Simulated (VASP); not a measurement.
# ZrO2 in VASP: single point with PBE

Aim: the single point of ZrO2 with PBE.

All numbers are computed with VASP 6.6.1; they aren't measurements. Logs are shortened: lines on timing, memory, paths and dates and some standing lists are left out, and cuts for length are marked.

## Step 1: The cell of the first run

The cell holds a slab with vacuum, 15 atoms: a = 3.617 Å, b = 3.617 Å, c = 27.291 Å, α = 90.00°, β = 90.00°, γ = 120.00°.

## Step 2: Single point, PBE

Input file INCAR:

```
SYSTEM = ZrO2
PREC = Accurate
ENCUT = 520
EDIFF = 1E-6
ISMEAR = 0
SIGMA = 0.03
LREAL = .False.
LASPH = .True.
NELM = 120
ALGO = Normal
ISIF = 2
LWAVE = .False.
LCHARG = .False.
LDIPOL = .True.
IDIPOL = 3
DIPOL = 0.5 0.5 0.500
GGA = PE
NBANDS = 73
GGA_COMPAT = .False.
NELMDL = -8
```

Input file KPOINTS:

```
regular mesh
0
Gamma
  9 9 1
  0 0 0
```

Input file POSCAR:

```
ZrO2
1.0
    3.6174700156      0.0000000000      0.0000000000
   -1.8087350078      3.1328208646      0.0000000000
    0.0000000000      0.0000000000     27.2913866639
O Zr
10 5
Direct
    1.0000000000      0.0000000000      0.2564911811
    0.3333330000      0.6666670000      0.3106050736
    0.6666670000      0.3333330000      0.3647152688
    1.0000000000      1.0000000000      0.4188291613
    0.3333330000      0.6666670000      0.4729430538
    0.6666670000      0.3333330000      0.5270569462
    1.0000000000      0.0000000000      0.5811708387
    0.3333330000      0.6666670000      0.6352847312
    0.6666670000      0.3333330000      0.6893949264
    1.0000000000      0.0000000000      0.7435088189
    0.6666670000      0.3333330000      0.2835481274
    0.3333330000      0.6666670000      0.3917722150
    0.0000000000      0.0000000000      0.5000000000
    0.6666670000      0.3333330000      0.6082277850
    0.3333330000      0.6666670000      0.7164518726
```

Potentials or basis: VASP PAW PBE potentials, release 64 (O, Zr_sv).

The run is started by

```sh
$ cat potpaw_PBE.64/O/POTCAR potpaw_PBE.64/Zr_sv/POTCAR > POTCAR
$ mpirun -np 1 vasp_std > vasp.out
```

OUTCAR:

```text
SYSTEM = ZrO2
   PREC = Accurate
   ENCUT = 520
   EDIFF = 1E-6
   ISMEAR = 0
   LREAL = .False.
   LASPH = .True.
   NELM = 120
   ISIF = 2
   GGA = PE
   NELMDL = -8

 ion  position               nearest neighbor table
   1  0.000  0.000  0.256-  11 2.22  11 2.22  11 2.22
   2  0.333  0.667  0.311-  12 2.22  11 2.22  11 2.22  11 2.22
   3  0.667  0.333  0.365-  11 2.22  12 2.22  12 2.22  12 2.22
   4  0.000  0.000  0.419-  12 2.22  12 2.22  12 2.22  13 2.22
   5  0.333  0.667  0.473-  13 2.22  13 2.22  13 2.22  12 2.22
   6  0.667  0.333  0.527-  13 2.22  13 2.22  13 2.22  14 2.22
   7  0.000  0.000  0.581-  14 2.22  14 2.22  14 2.22  13 2.22
   8  0.333  0.667  0.635-  15 2.22  14 2.22  14 2.22  14 2.22
   9  0.667  0.333  0.689-  14 2.22  15 2.22  15 2.22  15 2.22
  10  0.000  0.000  0.744-  15 2.22  15 2.22  15 2.22
  11  0.667  0.333  0.284-   3 2.22   2 2.22   2 2.22   1 2.22   1 2.22   1 2.22   2 2.22  12 3.62
                            12 3.62  12 3.62
  12  0.333  0.667  0.392-   2 2.22   3 2.22   3 2.22   4 2.22   4 2.22   4 2.22   3 2.22   5 2.22
                            11 3.62  11 3.62  11 3.62  13 3.62  13 3.62  13 3.62
  13  0.000  0.000  0.500-   5 2.22   6 2.22   5 2.22   6 2.22   6 2.22   5 2.22   4 2.22   7 2.22
                            12 3.62  14 3.62  14 3.62  12 3.62  14 3.62  12 3.62
  14  0.667  0.333  0.608-   9 2.22   8 2.22   8 2.22   7 2.22   7 2.22   7 2.22   8 2.22   6 2.22
                            15 3.62  15 3.62  15 3.62  13 3.62  13 3.62  13 3.62
  15  0.333  0.667  0.716-   8 2.22   9 2.22   9 2.22  10 2.22  10 2.22  10 2.22   9 2.22  14 3.62
                            14 3.62  14 3.62

  LATTYP: Found a hexagonal cell.
 ALAT       =     3.6174700156
 C/A-ratio  =     7.5443297515

  Lattice vectors:

 A1 = (   3.6174700156,   0.0000000000,   0.0000000000)
 A2 = (  -1.8087350078,   3.1328208646,   0.0000000000)
 A3 = (   0.0000000000,   0.0000000000,  27.2913866639)

Analysis of symmetry for initial positions (statically):
=====================================================================
 Subroutine PRICEL returns:
 Original cell was already a primitive cell.

 Routine SETGRP: Setting up the symmetry group for a
 hexagonal supercell.

 Subroutine GETGRP returns: Found 12 space group operations
 (whereof 12 operations were pure point group operations)
 out of a pool of 24 trial point group operations.

The static configuration has the point symmetry D_3d.

Analysis of symmetry for dynamics (positions and initial velocities):
=====================================================================
 Subroutine PRICEL returns:
[... 147 lines left out ...]
   GGA     = PE    functional components
   LHFCALC =     F    Hartree Fock is set to
   AEXX    =    0.0000 exact exchange contribution
   IVDW    =     0    specifies the selected vdW correction
   LEPSILON=     F    determine dielectric tensor
   LRPA    =     F    only Hartree local field effects (RPA)
 non-spin polarized calculation
 Gauss-broadening in eV      SIGMA  =   0.03
  energy-cutoff  :      520.00
  volume of cell :      309.29
 maximum number of plane-waves:      8351
 NGX is ok and might be reduce to    28
   NGX = 13   NGY = 13   NGZ =101

 dipolmoment           0.000000      0.000000     -0.000000 electrons x Angstroem

 number of electron     119.9999999 magnetization

 dipolmoment           0.000000      0.000000      0.000000 electrons x Angstroem

 Free energy of the ion-electron system (eV)
  ---------------------------------------------------
  ext. energy  EPLUGINS =         0.00000000
  ---------------------------------------------------
  free energy    TOTEN  =      -141.61270620 eV

  energy without entropy =     -141.61270620  energy(sigma->0) =     -141.61270620

 E-fermi :   1.0106     XC(G=0):  -6.8801

 val. band max:        0.7821236513   @ k =   0.4444  -0.0000   0.0000
 cond. band min:       4.2658051703   @ k =   0.0000   0.0000   0.0000
 fundamental gap:      3.4836815191
 Fermi energy:         1.0106177639

 k-point     1 :       0.0000    0.0000    0.0000
  band No.  band energies     occupation
      1     -47.3252      2.00000
      2     -47.3013      2.00000
      3     -47.2932      2.00000
      4     -47.2715      2.00000
      5     -47.2706      2.00000
      6     -25.7338      2.00000
[... 889 lines left out ...]
     71       5.9472      0.00000
     72       5.9472      0.00000
 [bands above 72 left out]

------------------------ aborting loop because EDIFF is reached ----------------------------------------

 vacuum level on the upper side and lower side of the slab       (xc-potential included)        -0.126        -0.126

  FORCE on cell =-STRESS in cart. coord.  units (eV):
  Direction    XX          YY          ZZ          XY          YZ          ZX
  --------------------------------------------------------------------------------------
  -------------------------------------------------------------------------------------
  Total       -6.9001269     -6.9001267     -1.5204763      0.0000000      0.0000000      0.0000000
  in kB      -35.7438689    -35.7438674     -7.8763339      0.0000000      0.0000000      0.0000000
  external PRESSURE =     -26.4546900 kB  Pullay stress =       0.0000000 kB

 VOLUME and BASIS-vectors are now :
 -----------------------------------------------------------------------------
  energy-cutoff  :      520.00
  volume of cell :      309.29
      direct lattice vectors                 reciprocal lattice vectors
     3.617470016  0.000000000  0.000000000     0.276436293  0.159600571  0.000000000
    -1.808735008  3.132820865  0.000000000     0.000000000  0.319201143  0.000000000
     0.000000000  0.000000000 27.291386664     0.000000000  0.000000000  0.036641597

 POSITION                                       TOTAL-FORCE (eV/Angst)
 -----------------------------------------------------------------------------------
      0.00000      0.00000      7.00000        -0.000000      0.000000     -0.569877
     -0.00000      2.08855      8.47684        -0.000000      0.000000      0.328383
      1.80874      1.04427      9.95359        -0.000000     -0.000000     -0.395972
      0.00000      0.00000     11.43043         0.000000      0.000000      0.000743
     -0.00000      2.08855     12.90727        -0.000000      0.000000      0.020454
      1.80874      1.04427     14.38411         0.000000      0.000000     -0.020454
      0.00000      0.00000     15.86096        -0.000000      0.000000     -0.000743
     -0.00000      2.08855     17.33780         0.000000      0.000000      0.395972
      1.80874      1.04427     18.81454         0.000000      0.000000     -0.328383
      0.00000      0.00000     20.29139        -0.000000     -0.000000      0.569877
      1.80874      1.04427      7.73842         0.000000     -0.000000      0.843420
     -0.00000      2.08855     10.69201         0.000000      0.000000     -0.275469
      0.00000      0.00000     13.64569        -0.000000      0.000000      0.000000
      1.80874      1.04427     16.59938        -0.000000     -0.000000      0.275469
     -0.00000      2.08855     19.55297         0.000000      0.000000     -0.843420
 -----------------------------------------------------------------------------------
    total drift:                                0.000000     -0.000000      0.000000

  FREE ENERGIE OF THE ION-ELECTRON SYSTEM (eV)
  ---------------------------------------------------
  free  energy   TOTEN  =      -141.6127061962 eV

  energy  without entropy=     -141.6127061962  energy(sigma->0) =     -141.61270620

 vacuum level on the upper side and lower side of the slab         7.151         7.151
```

stdout:

```text
POSCAR found type information on POSCAR O Zr
 POSCAR found :  2 types and      15 ions
 scaLAPACK will be used
 LDA part: xc-table for (Slater+PW92), standard interpolation
 POSCAR, INCAR and KPOINTS ok, starting setup
 FFT: planning ... GRIDC
 FFT: planning ... GRID_SOFT
 FFT: planning ... GRID
 WAVECAR not read
 entering main loop
```

It took 16 min on 1 thread of Oxide Virtual Turin-like, shared host; peak memory 0.48 GiB.

Results:

| Quantity | Value |
| --- | --- |
| Free energy | -141.6127 eV |
| Largest force | 0.843 eV/Å |
| Band gap on the k mesh | 3.48 eV (least direct gap 3.81 eV) |

Forces on the atoms (eV/Å):
```
O    0.000  0.000 -0.570
O    0.000  0.000  0.328
O    0.000  0.000 -0.396
O    0.000  0.000  0.001
O    0.000  0.000  0.020
O    0.000  0.000 -0.020
O    0.000  0.000 -0.001
O    0.000  0.000  0.396
O    0.000  0.000 -0.328
O    0.000  0.000  0.570
Zr   0.000  0.000  0.843
Zr   0.000  0.000 -0.275
Zr   0.000  0.000  0.000
Zr   0.000  0.000  0.275
Zr   0.000  0.000 -0.843
```

Levels at points of the mesh, in eV from the valence-band top:
```csv
k point,band 56,band 57,band 58,band 59,band 60,band 61,band 62,band 63,band 64,band 65
"(0.00, 0.00, 0.00)",-0.65,-0.41,-0.41,-0.33,-0.33,3.48,3.48,3.74,3.74,3.95
```
